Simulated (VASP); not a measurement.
Set up this calculation in VASP 6.6.1, as the native input.

```
Task                   : electric field gradients
Functional             : PBEsol
Potentials or basis    : VASP PAW PBE potentials, release 64 (S)
Cutoff                 : 520 eV
k mesh                 : 16 × 16 × 16
Occupations            : fermi-dirac, width 0.03 eV
Spin                   : no spin polarisation
Dipole correction      : no
Further INCAR settings : ALGO = Normal; EDIFF = 1e-08; NBANDS = 9
```

The structure of S lies in POSCAR:

```
S
1.0
    0.0000000000      1.9939585068      1.9939585068
    1.9939585068      0.0000000000      1.9939585068
    1.9939585068      1.9939585068      0.0000000000
S
1
Direct
    0.0000000000      0.0000000000      0.0000000000
```

One way to write it, as run:

INCAR

```
SYSTEM = S
  PREC = Accurate
  ENCUT = 520
  EDIFF = 1E-8
  ISMEAR = -1
  SIGMA = 0.03
  LREAL = .FALSE.
  LASPH = .TRUE.
  NELM = 100
  ALGO = Normal
  ISIF = 2
  LWAVE = .FALSE.
  LCHARG = .FALSE.
  GGA = PS
  LEFG = .TRUE.
  NBANDS = 9
```

KPOINTS

```
regular mesh
0
G
  16 16 16
  0 0 0
```

Potentials or basis: VASP PAW PBE potentials, release 64 (S).

Command:

```bash
$ cat potpaw_PBE.64/S/POTCAR > POTCAR
$ mpirun -np 1 vasp_std > vasp.out
```

It gave:

* Pressure: -5.1 GPa
* Band gap on the k mesh: zero (band 3 reaches 10.59 eV, above the bottom of band 4 at 4.82 eV)

Caveat: without QUAD_EFG the Cq values of the log hold for a quadrupole moment of 1 mb, not for the nuclei; the PAW data sets were made with another functional, which shifts forces and pressure a little.

It took 15 s on 1 thread of Intel(R) Xeon(R) Platinum 8488C (Sapphire Rapids), on a shared host, peak memory 0.14 GiB.
